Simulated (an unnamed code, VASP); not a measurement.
**Two plane-wave programs on LiCl**

POSCAR

```
LiCl
1.0
    4.1618736060      0.0000000000      0.0000000000
   -2.0809368030      3.6042882701      0.0000000000
    0.0000000000      0.0000000000      5.2325458168
Li Cl
2 2
Direct
    0.3333333333      0.6666666667      0.2500000000
    0.6666666667      0.3333333333      0.7500000000
    0.6666666667      0.3333333333      0.2500000000
    0.3333333333      0.6666666667      0.7500000000
```

Contents of INCAR.step1:

```
SYSTEM = LiCl
ALGO     = Normal         ! electronic algorithm
EDIFF    = 1E-5           ! SCF threshold, eV
ENCUT    = 520            ! plane-wave cutoff, eV
GGA      = PE             ! functional
ISIF     = 2              ! what is computed and relaxed
ISMEAR   = 0              ! smearing method
LASPH    = .True.         ! aspherical terms in the spheres
LCHARG   = .False.        ! write CHGCAR
LREAL    = .False.        ! projectors in reciprocal space
LWAVE    = .True.         ! write WAVECAR
NBANDS   = 18             ! bands
NELM     = 100            ! most SCF steps
PREC     = Accurate       ! precision mode
SIGMA    = 0.01           ! smearing width, eV
```

File INCAR.step2:

```
SYSTEM = LiCl
ALGO     = Normal         ! electronic algorithm
EDIFF    = 1E-6           ! SCF threshold, eV
ENCUT    = 520            ! plane-wave cutoff, eV
GGA      = PE             ! functional
HFSCREEN = 0.2079         ! screening, 1/A
ISIF     = 2              ! what is computed and relaxed
ISMEAR   = 0              ! smearing method
ISTART   = 1            
IVDW     = 12             ! dispersion correction
LASPH    = .True.         ! aspherical terms in the spheres
LCHARG   = .False.        ! write CHGCAR
LHFCALC  = .True.         ! exact exchange
LREAL    = .False.        ! projectors in reciprocal space
LWAVE    = .False.        ! write WAVECAR
NBANDS   = 18             ! bands
NELM     = 100            ! most SCF steps
PREC     = Accurate       ! precision mode
PRECFOCK = Normal       
SIGMA    = 0.01           ! smearing width, eV
VDW_A1   = 0.383        
VDW_A2   = 5.685        
VDW_S6   = 1.0          
VDW_S8   = 2.31
```

Contents of KPOINTS:

```
k-points
0
Gamma
  6 6 2
  0 0 0
```

Input for the unnamed code:

```yaml
crystal:
  lattice:
    - [4.161873606, 0.0, 0.0]
    - [-2.080936803, 3.6042882701, 0.0]
    - [0.0, 0.0, 5.2325458168]
  atoms:
    - { symbol: Li, position: [0.3333333333, 0.6666666667, 0.25] }
    - { symbol: Li, position: [0.6666666667, 0.3333333333, 0.75] }
    - { symbol: Cl, position: [0.6666666667, 0.3333333333, 0.25] }
    - { symbol: Cl, position: [0.3333333333, 0.6666666667, 0.75] }
kpoints:
  mp_grid: { grid: [6, 6, 2] }
hamiltonian:
  xc: hse06
  dispersion: d3bj
scf:
  occupations: { method: fixed }
  n_extra_bands: 5
output:
  forces: true
  stress: true
  eigenvalues: true
```

Alike in both runs: task single point; functional HSE06; dispersion D3(BJ); k mesh 6 × 6 × 2; no spin polarisation.

|  | VASP | unnamed code |
| --- | --- | --- |
| version | VASP 6.6.1 | unnamed code |
| potentials or method | VASP PAW PBE potentials, release 64 (Li_sv, Cl) | plane waves |
| plane-wave cutoff (eV) | 520 | 420 |
| occupations | gaussian, width 0.01 eV | fixed |
| valence electrons in the cell | 20 | 20 |

|  | VASP | unnamed code | unnamed code less VASP |
| --- | --- | --- | --- |
| gap on the k mesh at the Fermi level (eV) | 6.95 | 6.94 | -0.003 |

The unnamed code's warnings: stress exchange threshold loose, stress scf threshold loose.

The k mesh is coarse, so the values compare programs but aren't converged. Noted on VASP's run: the cutoff is under 1.25 times that of the potentials, so the pressure is a little rough.

Cost of the runs:

- unnamed code: 25 s of wall time on 4 threads (processor not recorded), started by `dft run input.yaml --threads 4 --pin off --max-ram 3686MiB --backend cpu --events-out ev --progress --plain --runs-dir out`.

Each time is that of a single run on a shared host, so it is rough. A time includes anything else that the run computed. The unnamed code was a development build. These times show the scale of the cost.
